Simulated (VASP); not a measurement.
# Ca7S8 (a cell with a defect): single point with PBEsol

The system is Ca7S8 (a cell with a defect).

```
Ca S
1.0
     0.00000    5.63437   -5.63437
     5.63437    5.63437    0.00000
     5.63437    0.00000   -5.63437
Ca S
7 8
Direct
  0.00000 0.50000 0.50000
  0.50000 0.00000 0.50000
  0.50000 0.50000 0.50000
  0.00000 0.00000 0.00000
  0.00000 0.50000 0.00000
  0.50000 0.00000 0.00000
  0.50000 0.50000 0.00000
  0.25482 0.74518 0.24518
  0.25482 0.25482 0.24518
  0.75000 0.75000 0.25000
  0.74518 0.25482 0.24518
  0.25482 0.74518 0.75482
  0.25000 0.25000 0.75000
  0.74518 0.74518 0.75482
  0.74518 0.25482 0.75482
```

```
Program             : VASP 6.6.1
Task                : single point
Functional          : PBEsol
Potentials or basis : VASP PAW PBE potentials, release 64 (Ca_sv, S)
Cutoff              : 400 eV
k mesh              : 4 × 4 × 4
Occupations         : gaussian, width 0.05 eV
Spin                : no spin polarisation
```

```json
{"Largest force": "0.017 eV/Å"}
```

Forces in eV/Å, atoms in the order of the input:
```
Ca   0.000  0.000  0.000
Ca   0.000  0.000  0.000
Ca   0.000  0.000  0.000
Ca   0.000  0.000  0.000
Ca   0.000  0.000  0.000
Ca   0.000  0.000  0.000
Ca   0.000  0.000  0.000
S    0.017  0.000  0.000
S    0.000 -0.017  0.000
S    0.000  0.000  0.000
S    0.000  0.000 -0.017
S    0.000  0.000  0.017
S    0.000  0.000  0.000
S    0.000  0.017  0.000
S   -0.017  0.000  0.000
```

Levels at points of the mesh, in eV from the Fermi level:
| k point | band 57 | band 58 | band 59 | band 60 | band 61 | band 62 | band 63 | band 64 |
| --- | --- | --- | --- | --- | --- | --- | --- | --- |
| (0.00, 0.00, 0.00) | -0.88 | -0.25 | -0.25 | -0.25 | 1.76 | 1.76 | 1.76 | 3.68 |
| (0.50, 0.00, 0.00) | -1.01 | -1.01 | -0.51 | -0.51 | 3.10 | 3.11 | 3.16 | 3.16 |
| (0.50, 0.50, 0.00) | -1.07 | -0.78 | -0.68 | -0.68 | 2.17 | 3.09 | 4.15 | 4.15 |

Wall time 7.1 min on 1 thread of Oxide Virtual Turin-like Processor, with other jobs on the host, peak memory 0.38 GiB.

Caveat: the cell carries a net charge on a neutralising background, which shifts energy and pressure; the cell is charged against a uniform background, so pressure and absolute levels hang on convention; the PAW data sets were made with another functional, which shifts forces and pressure a little.
